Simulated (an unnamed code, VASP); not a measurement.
## Two plane-wave programs on In2SnTe2

```
In Sn Te
1.0
     5.41601    0.00000    0.00000
    -2.70801    4.69040    0.00000
     0.00000    0.00000    6.33844
In Sn Te
2 1 2
Direct
  0.33333 0.66667 0.43264
  0.66667 0.33333 0.43264
  0.00000 0.00000 0.20994
  0.33333 0.66667 0.93019
  0.66667 0.33333 0.93019
```

Alike in both runs: functional PBE; k mesh 6 × 6 × 4; occupations gaussian, width 0.1 eV; no spin polarisation.

The unnamed code relaxed the structure, and its values are those at the end. VASP's run is a single point on that final structure, the one shown.

|  | VASP | unnamed code |
| --- | --- | --- |
| version | VASP 6.6.1 | unnamed code |
| potentials or method | VASP PAW PBE potentials, release 64 (In_d, Sn_d, Te) | scalar-relativistic, plane waves, PAW |
| plane-wave cutoff (eV) | 520 | 420 |
| valence electrons in the cell | 52 | 72 |

```tsv
	VASP	unnamed code	unnamed code less VASP
gap on the k mesh at the Fermi level (eV)	none	none	-
pressure (GPa)	0.0	0.0	+0.03
rms of the force components (eV/Å)	0.008	0.008	+0.0003
```

A gap of «none» marks a metal or a gap that the smearing closes. VASP's potentials hold 52 valence electrons a cell and the unnamed code's 72, so a difference there can come from the potentials and not from the codes.

Neither program's run includes spin-orbit coupling.

Cost of the runs:

- unnamed code: 33 s of wall time on 1 thread of an Intel Xeon 6975P-C (Granite Rapids), started by `dft run input.yaml --threads 1 --pin off --max-ram 2560MiB --backend cpu --events-out ev --progress --plain --runs-dir out`.

Each run was timed once on a shared host, so it is rough. The unnamed code's time covers its whole relaxation, of 5 steps. The unnamed code was a development build. These times show the scale of the cost.
